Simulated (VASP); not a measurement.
KBr: single point with HSE06

Crystal: KBr.

```
K Br
1.0
     0.00000    3.30000    3.30000
     3.30000    0.00000    3.30000
     3.30000    3.30000    0.00000
K Br
1 1
Direct
  0.00000 0.00000 0.00000
  0.50000 0.50000 0.50000
```

```json
{
  "Program": "VASP 6.6.1",
  "Task": "single point",
  "Functional": "HSE06",
  "Potentials or basis": "VASP PAW PBE potentials, release 64 (K_sv, Br)",
  "Cutoff": "400 eV",
  "k mesh": "3 × 3 × 3",
  "Occupations": "gaussian, width 0.01 eV",
  "Spin": "no spin polarisation",
  "Dipole correction": "no",
  "Grid for exact exchange (PRECFOCK)": "Normal",
  "Further INCAR settings": "ALGO = Normal; EDIFF = 1e-06; NBANDS = 15",
  "Share of exact exchange": "0.25",
  "Screening parameter": "0.2079 1/Å"
}
```

The pressure is 0.5 GPa. The band gap on the k mesh is 5.60 eV.

Levels at points of the mesh, in eV from the valence-band top:
```csv
k point,band 5,band 6,band 7,band 8,band 9,band 10,band 11,band 12
"(0.00, 0.00, 0.00)",-12.09,0.00,0.00,0.00,5.60,8.97,8.97,8.97
```

Run time: 64 s on 1 thread of Intel(R) Xeon(R) Processor (Emerald Rapids), on a shared host, peak memory 0.27 GiB.

Caveat: the k points lie up to 0.55 Å⁻¹ apart; the PAW data sets were made with another functional, which shifts forces and pressure a little.
